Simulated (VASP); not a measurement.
# ZrTaN (P4_2/mmc) in VASP: a series of runs, part 2 of 2

VASP 6.6.1.

**5. Single point, PBE, collinear spin**

INCAR reads:

```
SYSTEM = ZrTaN
PREC = Accurate
ENCUT = 520
EDIFF = 1E-6
ISMEAR = 0
SIGMA = 0.1
LREAL = .False.
LASPH = .True.
NELM = 150
ALGO = Normal
ISIF = 2
LWAVE = .False.
LCHARG = .False.
ISPIN = 2
MAGMOM = 0 0 1 1 0 0
LORBIT = 11
LMAXMIX = 4
GGA = PE
NBANDS = 41
```

KPOINTS reads:

```
regular mesh
0
Gamma
  6 6 4
  0 0 0
```

POSCAR reads:

```
ZrTaN
1.0
    3.5123314200      0.0000000000      0.0000000000
    0.0000000000      3.5123314200      0.0000000000
    0.0000000000      0.0000000000      6.6100430400
Zr Ta N
2 2 2
Direct
    0.0000000000      0.0000000000      0.7500000000
    0.0000000000      0.0000000000      0.2500000000
    0.5000000000      0.5000000000      0.0000000000
    0.5000000000      0.5000000000      0.5000000000
    0.5000000000      0.0000000000      0.5000000000
    0.0000000000      0.5000000000      0.0000000000
```

Potentials or basis: VASP PAW PBE potentials, release 64 (Zr_sv, Ta_pv, N).

Launch:

```console
$ cat potpaw_PBE.64/Zr_sv/POTCAR potpaw_PBE.64/Ta_pv/POTCAR potpaw_PBE.64/N/POTCAR > POTCAR
$ mpirun -np 1 vasp_std > vasp.out
```

OUTCAR:

```text
SYSTEM = ZrTaN
   PREC = Accurate
   ENCUT = 520
   EDIFF = 1E-6
   ISMEAR = 0
   LREAL = .False.
   LASPH = .True.
   NELM = 150
   ISIF = 2
   ISPIN = 2
   LORBIT = 11
   GGA = PE

 ion  position               nearest neighbor table
   1  0.000  0.000  0.750-   5 2.41   6 2.41   6 2.41   5 2.41   3 2.98   4 2.98   3 2.98   3 2.98
                             4 2.98   4 2.98   3 2.98   4 2.98   2 3.31   2 3.31
   2  0.000  0.000  0.250-   5 2.41   6 2.41   6 2.41   5 2.41   3 2.98   4 2.98   3 2.98   3 2.98
                             4 2.98   4 2.98   3 2.98   4 2.98   1 3.31   1 3.31
   3  0.500  0.500  0.000-   6 1.76   6 1.76   1 2.98   1 2.98   2 2.98   1 2.98   2 2.98   2 2.98
                             1 2.98   2 2.98   4 3.31   4 3.31
   4  0.500  0.500  0.500-   5 1.76   5 1.76   1 2.98   1 2.98   2 2.98   2 2.98   1 2.98   2 2.98
                             1 2.98   2 2.98   3 3.31   3 3.31
   5  0.500  0.000  0.500-   4 1.76   4 1.76   1 2.41   2 2.41   1 2.41   2 2.41
   6  0.000  0.500  0.000-   3 1.76   3 1.76   1 2.41   1 2.41   2 2.41   2 2.41

  LATTYP: Found a simple tetragonal cell.
 ALAT       =     3.5123314200
 C/A-ratio  =     1.8819531102

  Lattice vectors:

[... 2293 lines left out ...]
  Total       48.6963462     48.6963462      5.3280373      0.0000000      0.0000000      0.0000000
  in kB      956.7791312    956.7791312    104.6845455      0.0000000      0.0000000      0.0000000
  external PRESSURE =     672.7476026 kB  Pullay stress =       0.0000000 kB

 VOLUME and BASIS-vectors are now :
 -----------------------------------------------------------------------------
  energy-cutoff  :      520.00
  volume of cell :       81.54
      direct lattice vectors                 reciprocal lattice vectors
     3.512331420  0.000000000  0.000000000     0.284711173  0.000000000  0.000000000
     0.000000000  3.512331420  0.000000000     0.000000000  0.284711173  0.000000000
     0.000000000  0.000000000  6.610043040     0.000000000  0.000000000  0.151284945

 POSITION                                       TOTAL-FORCE (eV/Angst)
 -----------------------------------------------------------------------------------
      0.00000      0.00000      4.95753         0.000000     -0.000000      0.000000
      0.00000      0.00000      1.65251         0.000000      0.000000     -0.000000
      1.75617      1.75617      0.00000         0.000000      0.000000     -0.000000
      1.75617      1.75617      3.30502         0.000000      0.000000     -0.000000
      1.75617      0.00000      3.30502         0.000000      0.000000     -0.000000
      0.00000      1.75617      0.00000         0.000000      0.000000     -0.000000
 -----------------------------------------------------------------------------------
    total drift:                                0.000000      0.000000      0.000000

  FREE ENERGIE OF THE ION-ELECTRON SYSTEM (eV)
  ---------------------------------------------------
  free  energy   TOTEN  =       -56.5158655295 eV

  energy  without entropy=      -56.5076592129  energy(sigma->0) =      -56.51176237

 total charge

# of ion       s       p       d       tot
------------------------------------------
    1        2.169   6.004   1.763   9.936
    2        2.169   6.004   1.763   9.936
    3        0.428   6.434   2.750   9.612
    4        0.428   6.434   2.750   9.612
    5        1.312   2.668   0.000   3.979
    6        1.312   2.668   0.000   3.979
--------------------------------------------------
tot          7.816  30.212   9.027  47.055

 magnetization (x)

# of ion       s       p       d       tot
------------------------------------------
    1        0.000  -0.000  -0.000   0.000
    2        0.000  -0.000  -0.000   0.000
    3       -0.000   0.000  -0.000  -0.000
    4       -0.000   0.000  -0.000  -0.000
    5        0.000   0.000   0.000   0.000
    6        0.000   0.000   0.000   0.000
--------------------------------------------------
tot          0.000   0.000  -0.000  -0.000
```

OSZICAR:

```text
N       E                     dE             d eps       ncg     rms          rms(c)
DAV:   1     0.587300062303E+03    0.58730E+03   -0.30406E+04  4928   0.143E+03
DAV:   2    -0.201786671971E+02   -0.60748E+03   -0.58589E+03  5547   0.445E+02
DAV:   3    -0.630746556616E+02   -0.42896E+02   -0.42198E+02  7199   0.110E+02
DAV:   4    -0.653766844894E+02   -0.23020E+01   -0.22905E+01  7259   0.185E+01
DAV:   5    -0.654351350579E+02   -0.58451E-01   -0.58440E-01  6581   0.241E+00    0.559E+01
DAV:   6    -0.566403090396E+02    0.87948E+01   -0.29199E+01  6313   0.274E+01    0.244E+01
DAV:   7    -0.565787575920E+02    0.61551E-01   -0.35354E+00  6315   0.810E+00    0.127E+01
DAV:   8    -0.565279886736E+02    0.50769E-01   -0.31183E-01  6424   0.285E+00    0.306E+00
DAV:   9    -0.565163519306E+02    0.11637E-01   -0.32020E-02  7100   0.795E-01    0.776E-01
DAV:  10    -0.565158648269E+02    0.48710E-03   -0.80105E-03  6591   0.489E-01    0.301E-01
DAV:  11    -0.565158753329E+02   -0.10506E-04   -0.11446E-03  6523   0.216E-01    0.986E-02
DAV:  12    -0.565158940545E+02   -0.18722E-04   -0.88734E-05  6571   0.597E-02    0.487E-02
DAV:  13    -0.565158702979E+02    0.23757E-04   -0.11060E-05  6413   0.231E-02    0.227E-02
DAV:  14    -0.565158651080E+02    0.51899E-05   -0.20056E-06  4193   0.895E-03    0.445E-03
DAV:  15    -0.565158655295E+02   -0.42149E-06   -0.48969E-07  3409   0.485E-03
   1 F= -.56515866E+02 E0= -.56511762E+02  d E =-.820632E-02  mag=     0.0001
```

It took 2 min on 1 thread of Intel Xeon 6975P-C (Granite Rapids), shared host; peak memory 0.31 GiB.

Results:

| Property | Result |
| --- | --- |
| Free energy | -56.5159 eV |
| Pressure | 67.3 GPa |
| Band gap on the k mesh | zero (filled and empty bands overlap) |
| Net moment | 0.00 μB per cell |
| Valence electrons inside the program's atomic spheres | Zr 9.94; Ta 9.61; N 3.98 |

Levels at points of the mesh, in eV from the Fermi level:
Spin up:
| k point | band 26 | band 27 | band 28 | band 29 | band 30 | band 31 |
| --- | --- | --- | --- | --- | --- | --- |
| (0.00, 0.00, 0.00) | -0.63 | -0.16 | -0.16 | 0.42 | 0.42 | 0.52 |
| (0.50, 0.00, 0.00) | -1.21 | -1.10 | -1.06 | 1.09 | 1.18 | 1.72 |
| (0.50, 0.50, 0.00) | -1.23 | -0.82 | -0.82 | 2.10 | 2.92 | 3.31 |
| (0.00, 0.00, 0.50) | -1.08 | -0.02 | -0.02 | 0.11 | 0.11 | 0.37 |
| (0.50, 0.00, 0.50) | -1.44 | -1.32 | -0.10 | 0.24 | 0.44 | 0.84 |
| (0.50, 0.50, 0.50) | -1.25 | -0.72 | -0.72 | 2.87 | 2.87 | 3.32 |
Spin down:
```
           k point  band 24  band 25  band 26  band 27  band 28  band 29  band 30  band 31  band 32  band 33
(0.00, 0.00, 0.00)    -0.82    -0.82    -0.63    -0.16    -0.16     0.42     0.42     0.52     1.18     1.86
(0.50, 0.00, 0.00)    -2.13    -1.32    -1.21    -1.10    -1.06     1.09     1.18     1.72     2.07     2.48
(0.50, 0.50, 0.00)    -1.41    -1.23    -1.23    -0.82    -0.82     2.10     2.92     3.31     3.81     4.07
(0.00, 0.00, 0.50)    -2.71    -1.08    -1.08    -0.02    -0.02     0.11     0.11     0.37     0.37     1.59
(0.50, 0.00, 0.50)    -1.64    -1.56    -1.44    -1.32    -0.10     0.24     0.44     0.84     1.13     2.45
(0.50, 0.50, 0.50)    -3.02    -1.25    -1.25    -0.72    -0.72     2.87     2.87     3.32     3.32     3.65
```

Caveat: the stress differs along the axes, from 10 to 96 GPa; spin-orbit coupling is left out, which moves the levels of the heavy elements.

**6. Summary**

```tsv
task	spin	cell	k mesh	cutoff (eV)	gap on the mesh (eV)	pressure (GPa)	moment (μB)
relaxation of cell and atoms	off	relaxed from a = 3.512, b = 3.512, c = 6.610 Å, 6 atoms	6 × 6 × 4	600	none	-0.2	-
single point	off	a = 3.911, b = 3.911, c = 6.303 Å, 6 atoms	10 × 10 × 6	520	none	0.3	-
single point	collinear	a = 3.906, b = 3.906, c = 6.330 Å, 6 atoms	4 × 4 × 4	520	none	0.2	0.00
single point	collinear	a = 3.512, b = 3.512, c = 6.610 Å, 6 atoms	6 × 6 × 4	520	none	67.3	0.00
```

Alike in all rows: level PBE; potentials or basis VASP PAW PBE potentials, release 64 (Zr_sv, Ta_pv, N); smearing gaussian 0.1 eV.

Caveats: some runs use coarse meshes; spin-orbit coupling is left out, which moves the levels of the heavy elements; the stress differs along the axes, from 10 to 96 GPa (at least some runs).

Total energies depend on the potentials used, so only differences within one code and one set of settings carry meaning.
